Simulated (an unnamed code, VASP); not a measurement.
**Sr3Pt: VASP beside the unnamed code**

INCAR

```
SYSTEM = Sr3Pt
ALGO = Fast ; EDIFF = 1E-6
EDIFFG = -0.01 ; ENCUT = 600
GGA = PE ; IBRION = 2
ISIF = 3 ; ISMEAR = 0
LASPH = .TRUE. ; LCHARG = .FALSE.
LREAL = .FALSE. ; LWAVE = .FALSE.
NELM = 100 ; NSW = 100
PREC = Accurate ; SIGMA = 0.1
```

KPOINTS

```
k-points
0
G
  10 10 10
  0 0 0
```

File POSCAR:

```
Sr3Pt
1.0
    5.1423828206      0.0000000000      0.0000000000
    0.0000000000      5.1423828206      0.0000000000
    0.0000000000      0.0000000000      5.1423828206
Sr Pt
3 1
Direct
    0.5000000000      0.0000000000      0.0000000000
    0.0000000000      0.5000000000      0.0000000000
    0.0000000000      0.0000000000      0.5000000000
    0.5000000000      0.5000000000      0.5000000000
```

Input for the unnamed code:

```yaml
crystal:
  lattice:
    - [5.1423828206, 0.0, 0.0]
    - [0.0, 5.1423828206, 0.0]
    - [0.0, 0.0, 5.1423828206]
  atoms:
    - { symbol: Sr, position: [0.5, 0.0, 0.0] }
    - { symbol: Sr, position: [0.0, 0.5, 0.0] }
    - { symbol: Sr, position: [0.0, 0.0, 0.5] }
    - { symbol: Pt, position: [0.5, 0.5, 0.5] }
basis:
  ecutwfc: 420
kpoints:
  mp_grid: { grid: [10, 10, 10] }
hamiltonian:
  xc: pbe
scf:
  occupations: { method: gaussian, width: 0.1 }
output:
  forces: true
  stress: true
  eigenvalues: true
  write_density: true
  write_potential: true
  elf: true
  volumetric_format: npy
relax:
  adjacent_minimum: "off"
  f_tol: 0.01
  max_steps: 80
  cell: { stress_tol: 0.05 }
```

Alike in both runs: task relaxation of cell and atoms; functional PBE; k mesh 10 × 10 × 10; occupations gaussian, width 0.1 eV; no spin polarisation.

|  | VASP | unnamed code |
| --- | --- | --- |
| version | VASP 6.6.1 | unnamed code |
| potentials or method | VASP PAW PBE potentials, release 64 (Sr_sv, Pt) | scalar-relativistic, plane waves, PAW |
| plane-wave cutoff (eV) | 600 | 420 |
| valence electrons in the cell | 40 | 48 |

|  | VASP | unnamed code | unnamed code less VASP |
| --- | --- | --- | --- |
| gap on the k mesh at the Fermi level, each at its own relaxed structure (eV) | none | none | - |
| relaxed volume (Å³/atom) | 34.06 | 34.00 | -0.061 |
| relaxed length of the cell vector where the two differ most in proportion (Å) | 5.145 | 5.142 | -0.0031 |

A gap of «none» marks a metal or a gap that the smearing closes. VASP's potentials hold 40 valence electrons a cell and the unnamed code's 48, so a difference there can come from the potentials and not from the codes.

Neither program's run includes spin-orbit coupling.

Time and hardware:

|  | VASP | unnamed code |
| --- | --- | --- |
| wall time | not given | 30 s |
| run on | 1 core | 1 thread |
| processor | AMD EPYC 9R45 (Zen 5) | Arm Neoverse V1 |
| launch command | `mpirun -np 1 vasp_std > vasp.out` | `dft run input.yaml --threads 1 --pin off --max-ram 2048MiB --backend cpu --events-out ev --progress --plain --runs-dir out` |

Each run was timed once on a shared host, so it is rough. The unnamed code's time covers its whole relaxation, of 2 steps. The unnamed code was a development build.
